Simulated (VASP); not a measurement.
# TiCo2 (Fd-3m) in VASP: further runs

Runs on TiCo2. Level: PBEsol. Tasks: single point, relaxation of cell and atoms.

Program: VASP 6.6.1. These are calculated values, not measurements. Logs are shortened: lines on timing, memory, paths and dates and some standing lists are left out, and cuts for length are marked.

## 1. The cell of the first run

It takes space group Fd-3m (No. 227, cubic). The conventional cell has a = 6.553 Å, b = 6.553 Å, c = 6.553 Å, α = 90.00°, β = 90.00°, γ = 90.00°. Within 3.6 Å of Ti (site symmetry -43m) lie 12 Co at 2.72 Å and 4 Ti at 2.84 Å. Co (site symmetry -3m) has 6 Co at 2.32 Å and 6 Ti at 2.72 Å within 3.1 Å.

## 2. Single point, PBEsol

File INCAR:

```
SYSTEM = TiCo2
  ALGO = All
  EDIFF = 1E-6
  ENCUT = 550
  GGA = PS
  GGA_COMPAT = .False.
  ISEARCH = 1
  ISIF = 2
  ISMEAR = 0
  KPAR = 4
  LASPH = .True.
  LCHARG = .False.
  LREAL = .False.
  LWAVE = .False.
  NBANDS = 39
  NELM = 300
  PREC = Accurate
  SIGMA = 0.1
```

File KPOINTS:

```
k-points
0
Gamma
  10 10 10
  0 0 0
```

File POSCAR:

```
TiCo2
1.0
    0.0000000000      3.2763183460      3.2763183460
    3.2763183460      0.0000000000      3.2763183460
    3.2763183460      3.2763183460      0.0000000000
Ti Co
2 4
Direct
    0.5000000000      0.5000000000      0.5000000000
    0.7500000000      0.7500000000      0.7500000000
    0.1250000000      0.1250000000      0.1250000000
    0.6250000000      0.1250000000      0.1250000000
    0.1250000000      0.1250000000      0.6250000000
    0.1250000000      0.6250000000      0.1250000000
```

Potentials or basis: VASP PAW PBE potentials, release 64 (Ti_sv, Co).

The run is started by

```console
cat potpaw_PBE.64/Ti_sv/POTCAR potpaw_PBE.64/Co/POTCAR > POTCAR
mpirun -np 4 vasp_std > vasp.out
```

OUTCAR:

```text
SYSTEM = TiCo2
   EDIFF = 1E-6
   ENCUT = 550
   GGA = PS
   ISIF = 2
   ISMEAR = 0
   LASPH = .True.
   LREAL = .False.
   NELM = 300
   PREC = Accurate

 ion  position               nearest neighbor table
   1  0.500  0.500  0.500-   3 2.72   5 2.72   6 2.72   3 2.72   4 2.72   5 2.72   3 2.72   4 2.72
                             6 2.72   4 2.72   5 2.72   6 2.72   2 2.84   2 2.84   2 2.84   2 2.84
   2  0.750  0.750  0.750-   4 2.72   5 2.72   6 2.72   3 2.72   4 2.72   6 2.72   3 2.72   4 2.72
                             5 2.72   3 2.72   5 2.72   6 2.72   1 2.84   1 2.84   1 2.84   1 2.84
   3  0.125  0.125  0.125-   4 2.32   5 2.32   6 2.32   5 2.32   6 2.32   4 2.32   1 2.72   2 2.72
                             1 2.72   2 2.72   1 2.72   2 2.72
   4  0.625  0.125  0.125-   3 2.32   5 2.32   6 2.32   3 2.32   5 2.32   6 2.32   2 2.72   1 2.72
                             1 2.72   2 2.72   2 2.72   1 2.72
   5  0.125  0.125  0.625-   3 2.32   3 2.32   4 2.32   6 2.32   6 2.32   4 2.32   1 2.72   2 2.72
                             1 2.72   2 2.72   1 2.72   2 2.72
   6  0.125  0.625  0.125-   3 2.32   5 2.32   3 2.32   4 2.32   5 2.32   4 2.32   2 2.72   1 2.72
                             2 2.72   2 2.72   1 2.72   1 2.72

  LATTYP: Found a face centered cubic cell.
 ALAT       =     6.5526366920

  Lattice vectors:

 A1 = (   0.0000000000,   3.2763183460,   3.2763183460)
 A2 = (   3.2763183460,   0.0000000000,   3.2763183460)
 A3 = (   3.2763183460,   3.2763183460,   0.0000000000)

Analysis of symmetry for initial positions (statically):
=====================================================================
 Subroutine PRICEL returns:
 Original cell was already a primitive cell.

 Routine SETGRP: Setting up the symmetry group for a
 face centered cubic supercell.

 Subroutine GETGRP returns: Found 48 space group operations
 (whereof 24 operations were pure point group operations)
 out of a pool of 48 trial point group operations.

The static configuration has the point symmetry T_d .
 The point group associated with its full space group is O_h .

Analysis of symmetry for dynamics (positions and initial velocities):
=====================================================================
 Subroutine PRICEL returns:
 Original cell was already a primitive cell.

 Routine SETGRP: Setting up the symmetry group for a
 face centered cubic supercell.

 Subroutine GETGRP returns: Found 48 space group operations
 (whereof 24 operations were pure point group operations)
 out of a pool of 48 trial point group operations.

The dynamic configuration has the point symmetry T_d .
 The point group associated with its full space group is O_h .

 Subroutine INISYM returns: Found 48 space group operations
 (whereof 24 operations are pure point group operations),
 and found     1 'primitive' translations

----------------------------------------------------------------------------------------

                                     Primitive cell

  volume of cell :      70.3377

  direct lattice vectors                    reciprocal lattice vectors
     0.000000000  3.276318346  3.276318346    -0.152610323  0.152610323  0.152610323
     3.276318346  0.000000000  3.276318346     0.152610323 -0.152610323  0.152610323
     3.276318346  3.276318346  0.000000000     0.152610323  0.152610323 -0.152610323

  length of vectors
     4.633413840  4.633413840  4.633413840     0.264328833  0.264328833  0.264328833

  position of ions in fractional coordinates (direct lattice)
     0.500000000  0.500000000  0.500000000
     0.750000000  0.750000000  0.750000000
     0.125000000  0.125000000  0.125000000
     0.625000000  0.125000000  0.125000000
     0.125000000  0.125000000  0.625000000
     0.125000000  0.625000000  0.125000000

  ion indices of the primitive-cell ions
   primitive index   ion index
                 1           1
                 2           2
                 3           3
                 4           4
                 5           5
                 6           6

----------------------------------------------------------------------------------------

 KPOINTS: k-points

Automatic generation of k-mesh.
 Grid dimensions read from file:
 generate k-points for:   10   10   10

 Generating k-lattice:

  Cartesian coordinates                     Fractional coordinates (reciprocal lattice)
    -0.015261032  0.015261032  0.015261032     0.100000000  0.000000000  0.000000000
     0.015261032 -0.015261032  0.015261032     0.000000000  0.100000000  0.000000000
     0.015261032  0.015261032 -0.015261032     0.000000000  0.000000000  0.100000000

  Length of vectors
     0.026432883  0.026432883  0.026432883

  Shift w.r.t. Gamma in fractional coordinates (k-lattice)
     0.000000000  0.000000000  0.000000000

 Subroutine IBZKPT returns following result:
 ===========================================

 Found     47 irreducible k-points:

 Following reciprocal coordinates:
            Coordinates               Weight
  0.000000  0.000000  0.000000      1.000000
  0.100000  0.000000  0.000000      8.000000
  0.200000  0.000000  0.000000      8.000000
  0.300000  0.000000  0.000000      8.000000
  0.400000  0.000000  0.000000      8.000000
  0.500000  0.000000  0.000000      4.000000
[... 16 lines left out ...]
  0.300000  0.300000  0.000000      6.000000
  0.400000  0.300000  0.000000     24.000000
 [... further k-points ...]
   k-points           NKPTS =     47   k-points in BZ     NKDIM =     47   number of bands    NBANDS=     39
   number of dos      NEDOS =    301   number of ions     NIONS =      6
   total plane-waves  NPLWV =  46656
   dimension x,y,z NGX =    36 NGY =   36 NGZ =   36
   dimension x,y,z NGXF=    72 NGYF=   72 NGZF=   72
   ions per type =               2   4
   NGX,Y,Z   is equivalent  to a cutoff of  12.92, 12.92, 12.92 a.u.
   NGXF,Y,Z  is equivalent  to a cutoff of  25.83, 25.83, 25.83 a.u.
 SYSTEM =  TiCo2
   PREC   = accura    normal or accurate (medium, high low for compatibility)
   ISTART =      0    job   : 0-new  1-cont  2-samecut
   ICHARG =      2    charge: 1-file 2-atom 10-const
   ISPIN  =      1    spin polarized calculation?
   LNONCOLLINEAR =      F non collinear calculations
   LSORBIT =      F    spin-orbit coupling
   LASPH  =      T    aspherical Exc in radial PAW
   ENCUT  =  550.0 eV  40.42 Ry    6.36 a.u.   8.86  8.86  8.86*2*pi/ulx,y,z
   NELM   =    300;   NELMIN=  2; NELMDL= -5     # of ELM steps
   EDIFF  = 0.1E-05   stopping-criterion for ELM
   LREAL  =      F    real-space projection
   EDIFFG = 0.1E-04   stopping-criterion for IOM
   NSW    =      0    number of steps for IOM
   IBRION =     -1    ionic relax: 0-MD 1-quasi-New 2-CG
   NFREE  =      0    steps in history (QN), initial steepest desc. (CG)
   ISIF   =      2    stress and relaxation
   ISYM   =      2    0-nonsym 1-usesym 2-fastsym
   POTIM  = 0.5000    time-step for ionic-motion
   TEBEG  =    0.0;   TEEND  =   0.0 temperature during run
   PSTRESS=    0.0 pullay stress
   NELECT =      60.0000    total number of electrons
   NUPDOWN=      -1.0000    fix difference up-down
   EMIN   =  10.00;   EMAX   =-10.00  energy-range for DOS
   EFERMI =   0.00;   METHOD = LEGACY
   ISMEAR =     0;   SIGMA  =   0.10  broadening in eV -4-tet -1-fermi 0-gaus
   EFERMI_NEDOS =   21; number of points for ismear=-14 and -15
   IALGO  =     58    algorithm
   IMIX   =      4    mixing-type and parameters
     AMIX     =   0.40;   BMIX     =  1.00
     AMIX_MAG =   1.60;   BMIX_MAG =  1.00
  volume/ion in A,a.u.               =      11.72        79.11
  Fermi-wavevector in a.u.,A,eV,Ry     =   1.552610  2.934008 32.798191  2.410599
  Thomas-Fermi vector in A             =   2.656961
   LORBIT       =      0    0 simple, 1 ext, 2 COOP (PROOUT), +10 PAW based schemes
   GGA     = PS    functional components
   LHFCALC =     F    Hartree Fock is set to
   AEXX    =    0.0000 exact exchange contribution
   IVDW    =     0    specifies the selected vdW correction
   LEPSILON=     F    determine dielectric tensor
   LRPA    =     F    only Hartree local field effects (RPA)
 non-spin polarized calculation
 Gauss-broadening in eV      SIGMA  =   0.10
  energy-cutoff  :      550.00
  volume of cell :       70.34
 maximum number of plane-waves:      2085
   NGX = 17   NGY = 17   NGZ = 17

 number of electron      59.9999979 magnetization

 Free energy of the ion-electron system (eV)
  ---------------------------------------------------
  ext. energy  EPLUGINS =         0.00000000
  ---------------------------------------------------
  free energy    TOTEN  =       -49.74432942 eV

  energy without entropy =      -49.70269291  energy(sigma->0) =      -49.72351116

 E-fermi :  10.6137     XC(G=0): -13.3249

 val. band max:       10.6016063456   @ k =   0.5000   0.4000   0.0000
 cond. band min:      10.6173264581   @ k =   0.5000   0.3000   0.1000
 fundamental gap:      0.0157201125
 Fermi energy:        10.6137329664

 k-point     1 :       0.0000    0.0000    0.0000
  band No.  band energies     occupation
      1     -46.2303      2.00000
      2     -46.1205      2.00000
      3     -22.6478      2.00000
      4     -22.6478      2.00000
      5     -22.6478      2.00000
      6     -22.4170      2.00000
[... 31 lines left out ...]
     38      12.0447      0.00000
     39      13.3208      0.00000

 k-point     2 :       0.1000    0.0000    0.0000
  band No.  band energies     occupation
      1     -46.2283      2.00000
      2     -46.1226      2.00000
      3     -22.6503      2.00000
      4     -22.6503      2.00000
      5     -22.6470      2.00000
      6     -22.4185      2.00000
[... 31 lines left out ...]
     38      12.5479      0.00000
     39      13.2896      0.00000

 k-point     3 :       0.2000    0.0000    0.0000
  band No.  band energies     occupation
      1     -46.2225      2.00000
      2     -46.1282      2.00000
      3     -22.6565      2.00000
      4     -22.6565      2.00000
      5     -22.6457      2.00000
      6     -22.4217      2.00000
[... 31 lines left out ...]
     38      13.1555      0.00000
     39      13.2271      0.00000

 k-point     4 :       0.3000    0.0000    0.0000
  band No.  band energies     occupation
      1     -46.2144      2.00000
      2     -46.1363      2.00000
      3     -22.6637      2.00000
      4     -22.6637      2.00000
      5     -22.6458      2.00000
      6     -22.4239      2.00000
[... 31 lines left out ...]
     38      13.2078      0.00000
     39      13.3681      0.00000
[... 754 lines left out ...]
     38      12.9219      0.00000
     39      13.9351      0.00000

 k-point    23 :       0.3000    0.3000    0.0000
  band No.  band energies     occupation
      1     -46.2074      2.00000
      2     -46.1432      2.00000
      3     -22.6824      2.00000
      4     -22.6824      2.00000
      5     -22.5997      2.00000
      6     -22.4696      2.00000
[... 31 lines left out ...]
     38      12.9087      0.00000
     39      13.7020      0.00000

 k-point    24 :       0.4000    0.3000    0.0000
  band No.  band energies     occupation
      1     -46.1995      2.00000
      2     -46.1511      2.00000
      3     -22.6906      2.00000
      4     -22.6879      2.00000
      5     -22.5861      2.00000
      6     -22.4837      2.00000
[... 31 lines left out ...]
     38      12.8102      0.00000
     39      13.0771      0.00000

 [... further k-points ...]

------------------------ aborting loop because EDIFF is reached ----------------------------------------

  FORCE on cell =-STRESS in cart. coord.  units (eV):
  Direction    XX          YY          ZZ          XY          YZ          ZX
  --------------------------------------------------------------------------------------
  -------------------------------------------------------------------------------------
  Total       -0.3137257     -0.3137257     -0.3137257      0.0000000      0.0000000     -0.0000000
  in kB       -7.1461550     -7.1461550     -7.1461550      0.0000000      0.0000000     -0.0000000
  external PRESSURE =      -7.1461550 kB  Pullay stress =       0.0000000 kB

 VOLUME and BASIS-vectors are now :
 -----------------------------------------------------------------------------
  energy-cutoff  :      550.00
  volume of cell :       70.34
      direct lattice vectors                 reciprocal lattice vectors
     0.000000000  3.276318346  3.276318346    -0.152610323  0.152610323  0.152610323
     3.276318346  0.000000000  3.276318346     0.152610323 -0.152610323  0.152610323
     3.276318346  3.276318346  0.000000000     0.152610323  0.152610323 -0.152610323

 POSITION                                       TOTAL-FORCE (eV/Angst)
 -----------------------------------------------------------------------------------
      3.27632      3.27632      3.27632        -0.000000     -0.000000     -0.000000
      4.91448      4.91448      4.91448         0.000000      0.000000      0.000000
      0.81908      0.81908      0.81908        -0.000000      0.000000     -0.000000
      0.81908      2.45724      2.45724        -0.000000      0.000000     -0.000000
      2.45724      2.45724      0.81908        -0.000000      0.000000     -0.000000
      2.45724      0.81908      2.45724        -0.000000      0.000000     -0.000000
 -----------------------------------------------------------------------------------
    total drift:                                0.000000      0.000000      0.000000

  FREE ENERGIE OF THE ION-ELECTRON SYSTEM (eV)
  ---------------------------------------------------
  free  energy   TOTEN  =       -49.7443294215 eV

  energy  without entropy=      -49.7026941419  energy(sigma->0) =      -49.72351178
```

Run time: 2.5 min. Hardware: 4 MPI ranks of AMD EPYC 7R13 (Zen 3), shared host; peak memory 0.37 GiB.

What came out:

| Quantity | Value |
| --- | --- |
| Free energy | -49.7443 eV |
| Pressure | -0.7 GPa |
| Band gap on the k mesh | zero (bands 30 and 31 overlap by 0.81 eV) |

Caveat: the PAW data sets were made with another functional, which shifts forces and pressure a little; the run has no spin polarisation.

(Continued in part 2 of 2.)
